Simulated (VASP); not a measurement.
Input of a VASP 6.6.1 run:

The input INCAR:

```
SYSTEM = MgPb2N2
PREC     = Accurate       ! precision mode
ENCUT    = 520            ! plane-wave cutoff, eV
EDIFF    = 1E-6           ! SCF threshold, eV
ISMEAR   = 0              ! smearing method
SIGMA    = 0.05           ! smearing width, eV
LREAL    = .FALSE.        ! projectors in reciprocal space
LASPH    = .TRUE.         ! aspherical terms in the spheres
NELM     = 100            ! most SCF steps
ALGO     = Normal         ! electronic algorithm
ISIF     = 2              ! what is computed and relaxed
LWAVE    = .FALSE.        ! write WAVECAR
LCHARG   = .FALSE.        ! write CHGCAR
GGA      = CA             ! functional
NBANDS   = 28             ! bands
```

Contents of KPOINTS:

```
Automatic mesh
0
G
  9 9 4
  0 0 0
```

POSCAR

```
MgPb2N2
1.0
    3.3917442120      0.0000000000      0.0000000000
   -1.6958721060      2.9373366507      0.0881200995
    0.0000000000      0.2770488009      9.2349600287
Mg Pb N
1 2 2
Direct
    0.0000000000      0.0000000000      0.0000000000
    0.6666666667      0.3333333333      0.2865500000
    0.3333333333      0.6666666667      0.7134500000
    0.6666666667      0.3333333333      0.8618210000
    0.3333333333      0.6666666667      0.1381790000
```

Potentials or basis: VASP PAW LDA potentials, release 64 (Mg, Pb_d, N).

Command:

```bash
$ cat potpaw_LDA.64/Mg/POTCAR potpaw_LDA.64/Pb_d/POTCAR potpaw_LDA.64/N/POTCAR > POTCAR
$ mpirun -np 1 vasp_std > vasp.out
```

Q: Estimate the pressure.

A: -6.0 GPa.

Q: What does it give for the largest force?

A: 0.559 eV/Å.

Q: What does it give for the band gap on the k mesh?

A: 0.59 eV (least direct gap 0.61 eV).

Forces on the atoms (eV/Å):
```
Mg   0.000  0.000  0.000
Pb   0.000 -0.274 -0.487
Pb   0.000  0.274  0.487
N    0.000 -0.119 -0.215
N    0.000  0.119  0.215
```

Caveat: the cell differs from its parent crystal (strain +0.0600 x Voigt [0, 0, 0, 1, 0, 0]); the cell stands under tension; spin-orbit coupling is left out, which moves the levels of the heavy elements. A k mesh can miss the band edges.

Timing: the LDA single point behind this (5 atoms in its input) needed 3.2 min (wall time) on one MPI rank of AMD EPYC 9R45 (Zen 5). The host was shared with other jobs.
